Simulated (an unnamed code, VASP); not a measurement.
## Two plane-wave programs on Li5Ti3

INCAR

```
SYSTEM = Li5Ti3
PREC = Accurate ; ENCUT = 600
EDIFF = 1E-6 ; ISMEAR = 0
SIGMA = 0.1 ; LREAL = .FALSE.
LASPH = .TRUE. ; NELM = 100
ALGO = Normal ; ISIF = 3
LWAVE = .FALSE. ; LCHARG = .FALSE.
GGA = PE ; IBRION = 2
NSW = 100 ; EDIFFG = -0.01
```

File KPOINTS:

```
regular mesh
0
G
  8 8 8
  0 0 0
```

File POSCAR:

```
Li5Ti3
1.0
   -3.2134650621      3.2134650621      3.2134650621
    3.2134650621     -3.2134650621      3.2134650621
    3.2134650621      3.2134650621     -3.2134650621
Li Ti
5 3
Direct
    0.0000000000      0.0000000000      0.0000000000
    0.0000000000      0.0000000000      0.5000000000
    0.0000000000      0.5000000000      0.0000000000
    0.5000000000      0.0000000000      0.0000000000
    0.5000000000      0.5000000000      0.5000000000
    0.0000000000      0.5000000000      0.5000000000
    0.5000000000      0.5000000000      0.0000000000
    0.5000000000      0.0000000000      0.5000000000
```

Input for the unnamed code:

```yaml
crystal:
  lattice:
    - [-3.2134650621, 3.2134650621, 3.2134650621]
    - [3.2134650621, -3.2134650621, 3.2134650621]
    - [3.2134650621, 3.2134650621, -3.2134650621]
  atoms:
    - { symbol: Li, position: [0.0, 0.0, 0.0] }
    - { symbol: Li, position: [0.0, 0.0, 0.5] }
    - { symbol: Li, position: [0.0, 0.5, 0.0] }
    - { symbol: Li, position: [0.5, 0.0, 0.0] }
    - { symbol: Li, position: [0.5, 0.5, 0.5] }
    - { symbol: Ti, position: [0.0, 0.5, 0.5] }
    - { symbol: Ti, position: [0.5, 0.5, 0.0] }
    - { symbol: Ti, position: [0.5, 0.0, 0.5] }
basis:
  ecutwfc: 420
kpoints:
  mp_grid: { grid: [8, 8, 8] }
hamiltonian:
  xc: pbe
scf:
  occupations: { method: gaussian, width: 0.1 }
output:
  forces: true
  stress: true
  eigenvalues: true
  write_density: true
  write_potential: true
  elf: true
  volumetric_format: npy
relax:
  adjacent_minimum: "off"
  f_tol: 0.01
  max_steps: 80
  cell: { stress_tol: 0.05 }
```

Alike in both runs: task relaxation of cell and atoms; functional PBE; k mesh 8 × 8 × 8; occupations gaussian, width 0.1 eV; no spin polarisation.

```csv
,VASP,unnamed code
version,VASP 6.6.1,unnamed code
potentials or method,"VASP PAW PBE potentials, release 64 (Li_sv, Ti_sv)","scalar-relativistic, plane waves, PAW"
plane-wave cutoff (eV),600,420
valence electrons in the cell,51,51
```

```tsv
	VASP	unnamed code	unnamed code less VASP
gap on the k mesh at the Fermi level, each at its own relaxed structure (eV)	none	none	-
relaxed volume (Å³/atom)	16.59	16.65	+0.056
relaxed length of the cell vector where the two differ most in proportion (Å)	5.566	5.572	+0.0063
```

A gap of «none» marks a metal or a gap that the smearing closes.

Noted on VASP's run: the cutoff is under 1.25 times that of the potentials, so the pressure is a little rough; the relaxation stopped at its first step, so nothing moved.

Time and hardware:

|  | unnamed code | VASP |
| --- | --- | --- |
| wall time | 23 s | not given |
| run on | 1 thread | 1 core |
| processor | Intel Xeon Platinum 8488C (Sapphire Rapids) | Intel Xeon 6975P-C (Granite Rapids) |
| launch command | `dft run input.yaml --threads 1 --pin off --max-ram 2048MiB --backend cpu --events-out ev --progress --plain --runs-dir out` | `mpirun -np 1 vasp_std > vasp.out` |

Each run was timed once on a host shared with other jobs, which can slow it. The unnamed code's time covers its whole relaxation, of 4 steps. The unnamed code was a development build. These times show the scale of the cost.
